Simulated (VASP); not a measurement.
Wanted: the native input for a VASP 6.6.1 run.

```
Task                   : single point
Functional             : LDA
Potentials or basis    : VASP PAW LDA potentials, release 64 (Zn, Se)
Cutoff                 : 500 eV
k mesh                 : 8 × 8 × 8
Occupations            : gaussian, width 0.05 eV
Spin                   : no spin polarisation
Dipole correction      : no
Further INCAR settings : ALGO = Normal; EDIFF = 1e-06; NBANDS = 16
```

The structure of ZnSe lies in POSCAR:

```
ZnSe
1.0
    0.0000000000      2.8531999068      2.8531999068
    2.8531999068      0.0000000000      2.8531999068
    2.8531999068      2.8531999068      0.0000000000
Zn Se
1 1
Direct
    0.0091068803     -0.0091068803     -0.0091068803
    0.7424604243      0.7575395757      0.7575395757
```

This cell differs from its parent crystal: atoms displaced along a vibrational mode, the cell strained.

These files were run (other wordings do the same):

INCAR

```
SYSTEM = ZnSe
PREC = Accurate ; ENCUT = 500
EDIFF = 1E-6 ; ISMEAR = 0
SIGMA = 0.05 ; LREAL = .False.
LASPH = .True. ; NELM = 120
ALGO = Normal ; ISIF = 2
LWAVE = .False. ; LCHARG = .False.
NBANDS = 16 ; GGA_COMPAT = .False.
```

KPOINTS

```
Automatic mesh
0
Gamma
  8 8 8
  0 0 0
```

Potentials or basis: VASP PAW LDA potentials, release 64 (Zn, Se).

Command:

```console
$ cat potpaw_LDA.64/Zn/POTCAR potpaw_LDA.64/Se/POTCAR > POTCAR
$ mpirun -np 1 vasp_std > vasp.out
```

It gave:

The pressure is -4.0 GPa, the largest force is 0.465 eV/Å and the band gap on the k mesh is 0.90 eV.

Caveat: the cell differs from its parent crystal (atoms displaced along a vibrational mode, the cell strained); the cell stands under tension.

Wall time 52 s on 1 thread of Intel(R) Xeon(R) Platinum 8259CL CPU @ 2.50GHz (Skylake/Cascade Lake) (shared host), peak memory 0.2 GiB.
